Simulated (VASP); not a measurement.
# Sc2SiF2 (I4/mmm) in VASP: notebook, part 3 of 3

VASP 6.6.1. Earlier steps stand in the parts before.

## Step 5: Single point, PBE

This run uses another cell than the first one, of 14.41 Å³/atom.

Contents of INCAR:

```
PREC = Accurate ; ENCUT = 600
EDIFF = 1E-6 ; ISMEAR = 0
SIGMA = 0.1 ; LREAL = False
LASPH = True ; NELM = 120
ALGO = Normal ; ISIF = 2
LWAVE = False ; LCHARG = False
GGA = PE ; NBANDS = 28
GGA_COMPAT = False
```

Contents of KPOINTS:

```
regular mesh
0
Gamma
  16 16 16
```

Contents of POSCAR:

```
Sc2SiF2
1.0
   -1.7274414828      1.7274414828      6.0365466378
    1.7274414828     -1.7274414828      6.0365466378
    1.7274414828      1.7274414828     -6.0365466378
Sc Si F
2 1 2
Direct
    0.3694423107      0.3694423107      0.0000000000
    0.6305576893      0.6305576893      0.0000000000
    0.0000000000      0.0000000000      0.0000000000
    0.7500000000      0.2500000000      0.5000000000
    0.2500000000      0.7500000000      0.5000000000
```

Potentials or basis: VASP PAW PBE potentials, release 64 (Sc_sv, Si, F).

Command:

```
cat potpaw_PBE.64/Sc_sv/POTCAR potpaw_PBE.64/Si/POTCAR potpaw_PBE.64/F/POTCAR > POTCAR
mpirun -np 1 vasp_std > vasp.out
```

OUTCAR:

```text
PREC = Accurate
   ENCUT = 600
   EDIFF = 1E-6
   ISMEAR = 0
   LREAL = False
   LASPH = True
   NELM = 120
   ISIF = 2
   GGA = PE

 ion  position               nearest neighbor table
   1  0.369  0.369  0.000-   4 2.25   5 2.25   5 2.25   4 2.25   3 2.91   3 2.91   3 2.91   3 2.91
                             2 3.15
   2  0.631  0.631  0.000-   4 2.25   5 2.25   5 2.25   4 2.25   3 2.91   3 2.91   3 2.91   3 2.91
                             1 3.15
   3  0.000  0.000  0.000-   2 2.91   2 2.91   1 2.91   1 2.91   2 2.91   2 2.91   1 2.91   1 2.91

   4  0.750  0.250  0.500-   2 2.25   1 2.25   1 2.25   2 2.25
   5  0.250  0.750  0.500-   2 2.25   1 2.25   1 2.25   2 2.25

  LATTYP: Found a body centered tetragonal cell.
 ALAT       =     3.4548829656
 C/A-ratio  =     3.4945013755

  Lattice vectors:

 A1 = (  -1.7274414828,   1.7274414828,   6.0365466378)
 A2 = (   1.7274414828,  -1.7274414828,   6.0365466378)
 A3 = (   1.7274414828,   1.7274414828,  -6.0365466378)

Analysis of symmetry for initial positions (statically):
=====================================================================
 Subroutine PRICEL returns:
 Original cell was already a primitive cell.

 Routine SETGRP: Setting up the symmetry group for a
 body centered tetragonal supercell.

 Subroutine GETGRP returns: Found 16 space group operations
 (whereof 16 operations were pure point group operations)
 out of a pool of 16 trial point group operations.

The static configuration has the point symmetry D_4h.

Analysis of symmetry for dynamics (positions and initial velocities):
=====================================================================
 Subroutine PRICEL returns:
 Original cell was already a primitive cell.

 Routine SETGRP: Setting up the symmetry group for a
 body centered tetragonal supercell.

 Subroutine GETGRP returns: Found 16 space group operations
 (whereof 16 operations were pure point group operations)
 out of a pool of 16 trial point group operations.

The dynamic configuration has the point symmetry D_4h.

 Subroutine INISYM returns: Found 16 space group operations
 (whereof 16 operations are pure point group operations),
 and found     1 'primitive' translations

----------------------------------------------------------------------------------------

                                     Primitive cell

  volume of cell :      72.0535

  direct lattice vectors                    reciprocal lattice vectors
    -1.727441483  1.727441483  6.036546638     0.000000000  0.289445405  0.082828814
     1.727441483 -1.727441483  6.036546638     0.289445405  0.000000000  0.082828814
     1.727441483  1.727441483 -6.036546638     0.289445405  0.289445405  0.000000000

  length of vectors
     6.512142770  6.512142770  6.512142770     0.301063540  0.301063540  0.409337618

  position of ions in fractional coordinates (direct lattice)
     0.369442311  0.369442311  0.000000000
     0.630557689  0.630557689  0.000000000
     0.000000000  0.000000000  0.000000000
     0.750000000  0.250000000  0.500000000
     0.250000000  0.750000000  0.500000000

  ion indices of the primitive-cell ions
   primitive index   ion index
                 1           1
                 2           2
                 3           3
                 4           4
                 5           5

----------------------------------------------------------------------------------------

 KPOINTS: regular mesh

Automatic generation of k-mesh.
 Grid dimensions read from file:
 generate k-points for:   16   16   16

 Generating k-lattice:

  Cartesian coordinates                     Fractional coordinates (reciprocal lattice)
     0.000000000  0.018090338  0.005176801     0.062500000  0.000000000 -0.000000000
     0.018090338  0.000000000  0.005176801     0.000000000  0.062500000 -0.000000000
     0.018090338  0.018090338  0.000000000     0.000000000  0.000000000  0.062500000

  Length of vectors
     0.018816471  0.018816471  0.025583601

  Shift w.r.t. Gamma in fractional coordinates (k-lattice)
     0.000000000  0.000000000  0.000000000

 Subroutine IBZKPT returns following result:
 ===========================================

 Found    349 irreducible k-points:

 Following reciprocal coordinates:
            Coordinates               Weight
  0.000000  0.000000  0.000000      1.000000
  0.062500 -0.000000  0.000000      8.000000
  0.125000 -0.000000  0.000000      8.000000
  0.187500 -0.000000  0.000000      8.000000
  0.250000 -0.000000  0.000000      8.000000
  0.312500 -0.000000  0.000000      8.000000
[... 16 lines left out ...]
 -0.125000  0.062500 -0.000000     16.000000
 -0.062500  0.062500  0.000000      4.000000
 [... further k-points ...]
   k-points           NKPTS =    349   k-points in BZ     NKDIM =    349   number of bands    NBANDS=     28
   number of dos      NEDOS =    301   number of ions     NIONS =      5
   total plane-waves  NPLWV = 157464
   dimension x,y,z NGX =    54 NGY =   54 NGZ =   54
   dimension x,y,z NGXF=   108 NGYF=  108 NGZF=  108
   ions per type =               2   1   2
   NGX,Y,Z   is equivalent  to a cutoff of  13.79, 13.79, 13.79 a.u.
   NGXF,Y,Z  is equivalent  to a cutoff of  27.57, 27.57, 27.57 a.u.
 SYSTEM =  unknown system
   PREC   = accura    normal or accurate (medium, high low for compatibility)
   ISTART =      0    job   : 0-new  1-cont  2-samecut
   ICHARG =      2    charge: 1-file 2-atom 10-const
   ISPIN  =      1    spin polarized calculation?
   LNONCOLLINEAR =      F non collinear calculations
   LSORBIT =      F    spin-orbit coupling
   LASPH  =      T    aspherical Exc in radial PAW
   ENCUT  =  600.0 eV  44.10 Ry    6.64 a.u.  13.01 13.01 13.01*2*pi/ulx,y,z
   NELM   =    120;   NELMIN=  2; NELMDL= -5     # of ELM steps
   EDIFF  = 0.1E-05   stopping-criterion for ELM
   LREAL  =      F    real-space projection
[... 7 lines left out ...]
   TEBEG  =    0.0;   TEEND  =   0.0 temperature during run
   PSTRESS=    0.0 pullay stress
   NELECT =      40.0000    total number of electrons
   NUPDOWN=      -1.0000    fix difference up-down
   EMIN   =  10.00;   EMAX   =-10.00  energy-range for DOS
   EFERMI =   0.00;   METHOD = LEGACY
   ISMEAR =     0;   SIGMA  =   0.10  broadening in eV -4-tet -1-fermi 0-gaus
   EFERMI_NEDOS =   21; number of points for ismear=-14 and -15
   IALGO  =     38    algorithm
   IMIX   =      4    mixing-type and parameters
     AMIX     =   0.40;   BMIX     =  1.00
     AMIX_MAG =   1.60;   BMIX_MAG =  1.00
  volume/ion in A,a.u.               =      14.41        97.25
  Fermi-wavevector in a.u.,A,eV,Ry     =   1.345477  2.542584 24.630756  1.810309
  Thomas-Fermi vector in A             =   2.473387
   LORBIT       =      0    0 simple, 1 ext, 2 COOP (PROOUT), +10 PAW based schemes
   GGA     = PE    functional components
   LHFCALC =     F    Hartree Fock is set to
   AEXX    =    0.0000 exact exchange contribution
   IVDW    =     0    specifies the selected vdW correction
   LEPSILON=     F    determine dielectric tensor
   LRPA    =     F    only Hartree local field effects (RPA)
 non-spin polarized calculation
 Gauss-broadening in eV      SIGMA  =   0.10
  energy-cutoff  :      600.00
  volume of cell :       72.05
 maximum number of plane-waves:      2427
 NGX is ok and might be reduce to    54

 number of electron      39.9999997 magnetization

 Free energy of the ion-electron system (eV)
  ---------------------------------------------------
  ext. energy  EPLUGINS =         0.00000000
  ---------------------------------------------------
  free energy    TOTEN  =       -32.89334283 eV

  energy without entropy =      -32.88238166  energy(sigma->0) =      -32.88786225

 E-fermi :   6.2555     XC(G=0): -10.7342

 val. band max:        6.2538244510   @ k =  -0.4375   0.5000   0.0625
 cond. band min:       6.2559455651   @ k =  -0.4375   0.4375   0.0625
 fundamental gap:      0.0021211140
 Fermi energy:         6.2554908283

 k-point     1 :       0.0000    0.0000    0.0000
  band No.  band energies     occupation
      1     -44.3530      2.00000
      2     -44.3267      2.00000
      3     -23.4434      2.00000
      4     -22.9164      2.00000
      5     -22.9164      2.00000
      6     -22.9076      2.00000
[... 733 lines left out ...]
     27       8.9224      0.00000
     28       9.0619      0.00000

 [... further k-points ...]

------------------------ aborting loop because EDIFF is reached ----------------------------------------

  FORCE on cell =-STRESS in cart. coord.  units (eV):
  Direction    XX          YY          ZZ          XY          YZ          ZX
  --------------------------------------------------------------------------------------
  -------------------------------------------------------------------------------------
  Total        0.0910569      0.0910569      0.1128331      0.0000000     -0.0000000      0.0000000
  in kB        2.0247359      2.0247359      2.5089494      0.0000000     -0.0000000      0.0000000
  external PRESSURE =       2.1861404 kB  Pullay stress =       0.0000000 kB

 VOLUME and BASIS-vectors are now :
 -----------------------------------------------------------------------------
  energy-cutoff  :      600.00
  volume of cell :       72.05
      direct lattice vectors                 reciprocal lattice vectors
    -1.727441483  1.727441483  6.036546638     0.000000000  0.289445405  0.082828814
     1.727441483 -1.727441483  6.036546638     0.289445405  0.000000000  0.082828814
     1.727441483  1.727441483 -6.036546638     0.289445405  0.289445405  0.000000000

 POSITION                                       TOTAL-FORCE (eV/Angst)
 -----------------------------------------------------------------------------------
      0.00000      0.00000      4.46031        -0.000000     -0.000000      0.051676
      0.00000      0.00000      7.61278         0.000000      0.000000     -0.051676
      0.00000      0.00000      0.00000        -0.000000     -0.000000     -0.000000
     -0.00000      1.72744      3.01827        -0.000000     -0.000000      0.000000
      1.72744     -0.00000      3.01827        -0.000000     -0.000000     -0.000000
 -----------------------------------------------------------------------------------
    total drift:                               -0.000000      0.000000      0.000000

  FREE ENERGIE OF THE ION-ELECTRON SYSTEM (eV)
  ---------------------------------------------------
  free  energy   TOTEN  =       -32.8933428337 eV

  energy  without entropy=      -32.8823816619  energy(sigma->0) =      -32.88786225
```

OSZICAR:

```text
N       E                     dE             d eps       ncg     rms          rms(c)
DAV:   1     0.672868870064E+03    0.67287E+03   -0.20726E+04 19616   0.169E+03
DAV:   2     0.675541061360E+02   -0.60531E+03   -0.59344E+03 20984   0.562E+02
DAV:   3    -0.337755478444E+02   -0.10133E+03   -0.98283E+02 32228   0.216E+02
DAV:   4    -0.384357941934E+02   -0.46602E+01   -0.46464E+01 30740   0.519E+01
DAV:   5    -0.384880666538E+02   -0.52272E-01   -0.52233E-01 33032   0.651E+00    0.137E+01
DAV:   6    -0.328784329286E+02    0.56096E+01   -0.24665E+01 30316   0.413E+01    0.447E+00
DAV:   7    -0.329266091403E+02   -0.48176E-01   -0.13756E+00 29760   0.888E+00    0.277E+00
DAV:   8    -0.329027193455E+02    0.23890E-01   -0.25153E-01 26264   0.349E+00    0.750E-01
DAV:   9    -0.328932976800E+02    0.94217E-02   -0.33717E-02 30640   0.168E+00    0.314E-01
DAV:  10    -0.328937587694E+02   -0.46109E-03   -0.15811E-02 29184   0.826E-01    0.223E-01
DAV:  11    -0.328933722254E+02    0.38654E-03   -0.40202E-03 30156   0.482E-01    0.786E-02
DAV:  12    -0.328933667680E+02    0.54574E-05   -0.72241E-04 29484   0.246E-01    0.369E-02
DAV:  13    -0.328933435962E+02    0.23172E-04   -0.15053E-04 29424   0.125E-01    0.887E-03
DAV:  14    -0.328933425586E+02    0.10377E-05   -0.11049E-05 28708   0.284E-02    0.202E-03
DAV:  15    -0.328933428337E+02   -0.27518E-06   -0.84498E-07 14608   0.795E-03
   1 F= -.32893343E+02 E0= -.32887862E+02  d E =-.109612E-01
```

stdout:

```text
POSCAR found type information on POSCAR ScSiF
 POSCAR found :  3 types and       5 ions
 scaLAPACK will be used
 LDA part: xc-table for (Slater+PW92), standard interpolation
 POSCAR, INCAR and KPOINTS ok, starting setup
 FFT: planning ... GRIDC
 FFT: planning ... GRID_SOFT
 FFT: planning ... GRID
 WAVECAR not read
 entering main loop
```

Run time: 77 min. Hardware: 1 thread of Oxide Virtual Turin-like, shared host; peak memory 0.93 GiB.

What came out:

```yaml
Free_energy: -32.8933 eV
Pressure: 0.2 GPa
Largest_force: 0.052 eV/Å
Band_gap_on_the_k_mesh: zero (bands 20 and 21 overlap by 0.23 eV)
```

Forces on the atoms (eV/Å):
```
Sc   0.000  0.000  0.052
Sc   0.000  0.000 -0.052
Si   0.000  0.000  0.000
F    0.000  0.000  0.000
F    0.000  0.000  0.000
```

Levels at points of the mesh, in eV from the Fermi level:
```
           k point  band 17  band 18  band 19  band 20  band 21  band 22  band 23  band 24
(0.00, 0.00, 0.00)    -6.19    -2.28    -0.45     0.11     0.11     0.45     0.70     1.62
(0.50, 0.00, 0.00)    -7.37    -4.07    -1.48     0.06     0.33     0.44     1.01     1.60
(0.50, 0.50, 0.00)    -5.86    -3.45    -3.45    -1.96    -0.07     1.36     1.45     2.07
(0.50, 0.50, 0.50)    -6.18    -3.44    -0.41    -0.32     0.17     0.17     1.60     1.80
```

Caveat: semilocal functionals underestimate gaps, and a narrow one can read as zero.

## Step 6: Summary

```tsv
task	cell	k mesh	gap on the mesh (eV)	pressure (GPa)	largest force (eV/Å)
single point	a = 5.643 Å, angles 140.6, 140.6, 57.0°, 5 atoms, atomic positions A	6 × 6 × 6	none	3.0	3.10
single point	a = 6.519 Å, angles 149.3, 149.3, 44.0°, 5 atoms, atomic positions B	6 × 6 × 6	none	0.3	0.04
relaxation of cell and atoms	relaxed from a = 5.643 Å, angles 140.6, 140.6, 57.0°, 5 atoms, atomic positions A	6 × 6 × 6	none	-0.1	0.01
single point	a = 6.512 Å, angles 149.2, 149.2, 44.1°, 5 atoms, atomic positions C	16 × 16 × 16	none	0.2	0.05
```

Alike in all rows: level PBE; potentials or basis VASP PAW PBE potentials, release 64 (Sc_sv, Si, F); no spin polarisation; cutoff (eV) 600; smearing gaussian 0.1 eV.

Caveats: semilocal functionals underestimate gaps, and a narrow one can read as zero; the stress differs along the axes, from -8 to 25 GPa (at least some runs); forces of over 1 eV/Å act on the atoms, so gaps and moduli don't describe the material at rest (at least some runs); a cell axis changed by over 15 % at a fixed basis, so the end point is rough (at least some runs).

Absolute energies hang on the potentials; compare differences alone.
